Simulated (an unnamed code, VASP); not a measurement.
## One calculation of Ge, two programs

```
Ge
1.0
     0.00000    2.80048    2.82877
     2.80048    0.00000    2.82877
     2.80048    2.80048    0.00000
Ge
2
Direct
  0.50000 0.50000 0.50000
  0.75000 0.75000 0.75000
```

Change from the starting cell: equal xx and yy strain of -1 %.

Alike in both runs: task single point; functional PBEsol; k mesh 11 × 11 × 11; occupations fermi-dirac, width 0.05 eV; no spin polarisation.

```csv
,VASP,unnamed code
version,VASP 6.6.1,unnamed code
potentials or method,"VASP PAW PBE potentials, release 64 (Ge_d), cutoff 520 eV","all-electron LAPW, scalar-relativistic"
```

The unnamed code gave:

- pressure (GPa): 2.1
- traceless stress, the component that is largest in VASP (GPa): -0.50

**Question.** What did VASP give for the same quantities?

**Answer.** Pressure (GPa): 2.0; traceless stress, the component that is largest in VASP (GPa): -0.50.

VASP's potentials were made for PBE, not for PBEsol. The unnamed code ran all-electron here, and VASP with PAW potentials.

Time and hardware:

|  | VASP | unnamed code |
| --- | --- | --- |
| wall time | not given | 28 s |
| run on | 1 core | 1 thread |
| processor | Intel Xeon Platinum 8488C (Sapphire Rapids) | Intel Xeon Platinum 8488C (Sapphire Rapids) |
| launch command | `mpirun -np 1 vasp_std > vasp.out` | `dft run input.yaml --threads 1 --pin off --max-ram 3072MiB --backend cpu --events-out ev --progress --plain --runs-dir out` |

Each time is that of a single run on a shared host, so it is rough. A time includes anything else that the run computed. The unnamed code was a development build. These times show the scale of the cost.
